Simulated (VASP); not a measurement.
Wanted: the native input for a VASP 6.6.1 run.

- Task: relaxation of cell and atoms
- Functional: PBE
- Potentials or basis: VASP PAW PBE potentials, release 64 (Sn_d, As, Se)
- Cutoff: 600 eV
- k mesh: 4 × 4 × 6
- Occupations: gaussian, width 0.1 eV
- Spin: no spin polarisation
- Dipole correction: no
- Further INCAR settings: ALGO = Normal; EDIFF = 1e-06; IBRION = 2; EDIFFG = -0.04; NSW = 90; ISIF = 3

The structure of Sn2AsSe lies in POSCAR:

```
Sn2AsSe
1.0
    5.2521024745      0.0000000000      0.0000000000
    0.0000000000      5.2521024745      0.0000000000
    0.0000000000      0.0000000000      3.5087423090
Sn As Se
2 1 1
Direct
    0.0000000000      0.5000000000      0.5000000000
    0.5000000000      0.0000000000      0.5000000000
    0.0000000000      0.0000000000      0.0000000000
    0.5000000000      0.5000000000      0.0000000000
```

The cell was generated, and may not be a known phase.

One way to write it, as run:

INCAR

```
ALGO = Normal
EDIFF = 1E-6
EDIFFG = -0.04
ENCUT = 600
GGA = PE
IBRION = 2
ISIF = 3
ISMEAR = 0
LASPH = True
LCHARG = False
LREAL = False
LWAVE = False
NELM = 100
NSW = 90
PREC = Accurate
SIGMA = 0.1
```

KPOINTS

```
k-points
0
Gamma
  4 4 6
```

Potentials or basis: VASP PAW PBE potentials, release 64 (Sn_d, As, Se).

Launch:

```console
$ cat potpaw_PBE.64/Sn_d/POTCAR potpaw_PBE.64/As/POTCAR potpaw_PBE.64/Se/POTCAR > POTCAR
$ mpirun -np 1 vasp_std > vasp.out
```

Results of the run:

```
Relaxed volume                        : 23.87 Å³/atom
Relaxed cell                          : a = 5.225 Å, b = 5.225 Å, c = 3.497 Å, α = 90.00°, β = 90.00°, γ = 90.00°
Space group after relaxing (to 0.1 Å) : P4/mmm (No. 123)
Energy gained by relaxing             : 0.5 meV/atom
Ionic steps                           : 2
Pressure after relaxing               : 0.1 GPa
```

Caveat: the highest band is partly filled, so the run has too few bands.

Run time: 76 s on 1 thread of Intel(R) Xeon(R) Platinum 8488C (Sapphire Rapids) (shared host), peak memory 0.26 GiB.
